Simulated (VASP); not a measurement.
NaI, 2 atoms in the cell. It takes space group F-43m (No. 216, cubic). The conventional cell has a = 7.086 Å, b = 7.086 Å, c = 7.086 Å, α = 90.00°, β = 90.00°, γ = 90.00°. Within 4.0 Å of Na (site symmetry -43m) lie 4 I at 3.07 Å. I (site symmetry -43m) has 4 Na at 3.07 Å within 4.0 Å. 

| Quantity | Value |
| --- | --- |
| Program | VASP 6.6.1 |
| Task | single point |
| Functional | HSE06 |
| Potentials or basis | VASP PAW PBE potentials, release 64 (Na_pv, I) |
| Cutoff | 520 eV |
| k mesh | 4 × 4 × 4 |
| Occupations | gaussian, width 0.01 eV |
| Spin | no spin polarisation |
| Dipole correction | no |
| Grid for exact exchange (PRECFOCK) | Normal |
| Further INCAR settings | ALGO = Normal; EDIFF = 1e-06; NBANDS = 14 |
| Share of exact exchange | 0.25 |
| Screening parameter | 0.2079 1/Å |

Potentials or basis: VASP PAW PBE potentials, release 64 (Na_pv, I).

Command:

```bash
$ cat potpaw_PBE.64/Na_pv/POTCAR potpaw_PBE.64/I/POTCAR > POTCAR
$ cp INCAR.step1 INCAR
$ mpirun -np 1 vasp_std > vasp.out
$ cp INCAR.step2 INCAR
$ mpirun -np 1 vasp_std > vasp.out
```

Hardware: 1 thread of Intel(R) Xeon(R) 6975P-C (Granite Rapids), with other jobs on the host.

How long does it take, and how much memory?

Run time: 4.1 min on 1 thread of Intel(R) Xeon(R) 6975P-C (Granite Rapids), with other jobs on the host, peak memory 0.34 GiB. Counts: k points 8.
